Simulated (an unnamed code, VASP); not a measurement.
Two plane-wave programs on TePb

INCAR

```
PREC     = Accurate       # precision mode
ENCUT    = 450            # plane-wave cutoff, eV
EDIFF    = 1E-7           # SCF threshold, eV
ISMEAR   = 0              # smearing method
SIGMA    = 0.02           # smearing width, eV
LREAL    = False          # projectors in reciprocal space
LASPH    = True           # aspherical terms in the spheres
NELM     = 120            # most SCF steps
ALGO     = Normal         # electronic algorithm
ISIF     = 2              # what is computed and relaxed
LWAVE    = False          # write WAVECAR
LCHARG   = False          # write CHGCAR
GGA      = PS             # functional
IBRION   = 2              # ionic algorithm
NSW      = 60             # ionic steps
EDIFFG   = -0.002         # ionic threshold
GGA_COMPAT= False        
NELMIN   = 4
```

File KPOINTS:

```
regular mesh
0
Gamma
  6 6 6
```

POSCAR

```
TePb
1.0
   -0.0262100742      3.2159275046      3.2222347508
    3.2159275046     -0.0262100742      3.2222347508
    3.1897174304      3.1897174304      0.0000000000
Pb Te
1 1
Direct
    0.0000000000      0.0000000000      0.0000000000
    0.5000000000      0.5000000000      0.5000000000
```

Input for the unnamed code:

```yaml
crystal:
  lattice:
    - [-0.0262100742, 3.2159275046, 3.2222347508]
    - [3.2159275046, -0.0262100742, 3.2222347508]
    - [3.1897174304, 3.1897174304, 0.0]
  atoms:
    - { symbol: Pb, position: [0.0, 0.0, 0.0] }
    - { symbol: Te, position: [0.5, 0.5, 0.5] }
basis:
  ecutwfc: 420
kpoints:
  mp_grid: { grid: [6, 6, 6] }
hamiltonian:
  xc: pbesol
  pseudopotentials: { kind: paw, paw: { folder: soft_1 } }
scf:
  occupations: { method: gaussian, width: 0.02 }
output:
  forces: true
  stress: true
  eigenvalues: true
relax:
  adjacent_minimum: "off"
  f_tol: 0.002
  max_steps: 40
```

Change from the starting cell: strained cell.

Alike in both runs: task relaxation of the atoms; functional PBEsol; k mesh 6 × 6 × 6; occupations gaussian, width 0.02 eV; no spin polarisation.

|  | VASP | unnamed code |
| --- | --- | --- |
| version | VASP 6.6.1 | unnamed code |
| potentials or method | VASP PAW PBE potentials, release 64 (Pb_d, Te) | scalar-relativistic, plane waves, PAW |
| plane-wave cutoff (eV) | 450 | 420 |
| valence electrons in the cell | 20 | 30 |

|  | VASP | unnamed code | unnamed code less VASP |
| --- | --- | --- | --- |
| gap on the k mesh at the Fermi level, each at its own relaxed structure (eV) | 0.56 | 0.56 | +0.003 |

VASP's potentials were made for PBE, not for PBEsol, and the unnamed code warns of the same on its side. VASP's potentials hold 20 valence electrons a cell and the unnamed code's 30, so a difference there can come from the potentials and not from the codes. The unnamed code's warnings: stress scf threshold loose.

Spin-orbit coupling is off throughout. Noted on VASP's run: the relaxation stopped at its first step, so nothing moved.

Cost of the runs:

|  | unnamed code | VASP |
| --- | --- | --- |
| wall time | 1.7 s | not given |
| run on | 4 threads | 1 core |
| processor | Intel Xeon Platinum 8259CL (Skylake/Cascade Lake) | virtual AMD Turin |
| launch command | `dft run input.yaml --threads 4 --pin off --max-ram 10240MiB --backend cpu --events-out ev --progress --plain --runs-dir out` | `mpirun -np 1 vasp_std > vasp.out` |

Each run was timed once on a shared host, so it is rough. The unnamed code's time covers its whole relaxation. The unnamed code was a development build.
